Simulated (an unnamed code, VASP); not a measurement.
**One calculation of RbY2S2, two programs**

```
Rb Y S
1.0
     6.53210    0.00000    0.00000
     0.00000    6.53210    0.00000
     0.00000    0.00000    5.13657
Rb Y S
1 2 2
Direct
  0.50000 0.50000 0.31284
  0.50000 0.00000 0.81292
  0.00000 0.50000 0.81292
  0.50000 0.00000 0.31293
  0.00000 0.50000 0.31293
```

Alike in both runs: functional PBE; k mesh 4 × 4 × 4; occupations gaussian, width 0.1 eV; no spin polarisation.

The unnamed code relaxed the structure, and its values are those at the end. VASP's run is a single point on that final structure, the one shown.

```csv
,VASP,unnamed code
version,VASP 6.6.1,unnamed code
potentials or method,"VASP PAW PBE potentials, release 64 (Rb_sv, Y_sv, S)","scalar-relativistic, plane waves, PAW"
plane-wave cutoff (eV),520,420
valence electrons in the cell,43,43
```

```tsv
	VASP	unnamed code	unnamed code less VASP
gap on the k mesh at the Fermi level (eV)	none	none	-
pressure (GPa)	-0.1	0.0	+0.01
```

A gap of «none» marks a metal or a gap that the smearing closes.

Time and hardware:

- unnamed code: 208 s of wall time on 1 thread of an Arm Neoverse V1, started by `dft run input.yaml --threads 1 --pin off --max-ram 2560MiB --backend cpu --events-out ev --progress --plain --runs-dir out`.

Each run was timed once on a host shared with other jobs, which can slow it. The unnamed code's time covers its whole relaxation, of 23 steps. The unnamed code was a development build.
